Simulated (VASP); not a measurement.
Write the native input for VASP 6.6.1 that does the following.

| Item | Value |
| --- | --- |
| Task | single point |
| Functional | PBE |
| Potentials or basis | VASP PAW PBE potentials, release 64 (Co) |
| Cutoff | 520 eV |
| k mesh | 20 × 20 × 12 |
| Occupations | gaussian, width 0.05 eV |
| Spin | no spin polarisation |
| Dipole correction | no |
| Further INCAR settings | ALGO = Normal; EDIFF = 1e-06; NBANDS = 16 |

The structure of Co lies in POSCAR:

```
Co
1.0
    2.4937131675      0.0000000000      0.0000000000
   -1.2468565838      2.1596189528      0.0000000000
    0.0000000000      0.0000000000      4.0300901878
Co
2
Direct
    0.3333333333      0.6666666667      0.2500000000
    0.6666666667      0.3333333333      0.7500000000
```

One way to write it, as run:

INCAR

```
PREC     = Accurate       # precision mode
ENCUT    = 520            # plane-wave cutoff, eV
EDIFF    = 1E-6           # SCF threshold, eV
ISMEAR   = 0              # smearing method
SIGMA    = 0.05           # smearing width, eV
LREAL    = F              # projectors in reciprocal space
LASPH    = T              # aspherical terms in the spheres
NELM     = 60             # most SCF steps
ALGO     = Normal         # electronic algorithm
ISIF     = 2              # what is computed and relaxed
LWAVE    = F              # write WAVECAR
LCHARG   = F              # write CHGCAR
GGA      = PE             # functional
NBANDS   = 16             # bands
```

KPOINTS

```
Automatic mesh
0
Gamma
  20 20 12
```

Potentials or basis: VASP PAW PBE potentials, release 64 (Co).

Command:

```sh
$ cat potpaw_PBE.64/Co/POTCAR > POTCAR
$ mpirun -np 1 vasp_std > vasp.out
```

It gave:

- Pressure: -11.8 GPa
- Band gap on the k mesh: zero (bands 9 and 10 overlap by 1.42 eV)

Caveat: the cell stands under tension; the run has no spin polarisation.

It took 2.3 min on 1 thread of Intel Xeon 8259CL, on a shared host, peak memory 0.2 GiB.
